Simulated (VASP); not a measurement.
Runs of VASP 6.6.1 on MgSe. The structure is that of space group R3m (No. 160), or close to it. The cells are those of the table. 

| cell | k mesh | smearing | gap on the mesh (eV) | pressure (GPa) | largest force (eV/Å) |
| --- | --- | --- | --- | --- | --- |
| a = 4.228 Å, angles 57.7°, 2 atoms | 4 × 4 × 4 | gaussian 0.01 eV | 2.63 | 3.2 | 0.01 |
| a = 4.187 Å, angles 62.3°, 2 atoms | 4 × 4 × 4 | gaussian 0.01 eV | 2.27 | -0.6 | 0.01 |
| a = 4.182 Å, angles 63.1°, 2 atoms | 4 × 4 × 4 | gaussian 0.01 eV | 2.15 | (d) | 0.02 |
| a = 4.228 Å, angles 57.7°, 2 atoms | 8 × 8 × 8 | fermi-dirac 0.02 eV | 2.63 | 3.1 | 0.01 |
| a = 4.236 Å, angles 56.9°, 2 atoms | 8 × 8 × 8 | fermi-dirac 0.02 eV | 2.60 | (b) | 0.03 |
| a = 4.236 Å, angles 56.9°, 2 atoms | 4 × 4 × 4 | gaussian 0.01 eV | (c) | (a) | 0.02 |

Alike in all rows: task single point; level PBE; potentials or basis VASP PAW PBE potentials, release 64 (Mg, Se); no spin polarisation; cutoff (eV) 600.

Fill in the values left out.

(a) 3.9; (b) 3.8; (c) 2.59; (d) -1.1.

Caveats: some runs use coarse meshes.

A k mesh can miss the band edges, and the runs leave out spin-orbit coupling on Se.

Time and hardware: 5 timed runs behind this (PBE single point; inputs of 2 atoms) took 5.8 to 19 s of wall time each (median 6.8 s), on one MPI rank of Intel Xeon 6975P-C (Granite Rapids). Launch command: `mpirun -np 1 vasp_std > vasp.out`. The hosts were shared with other jobs, which can slow a run.
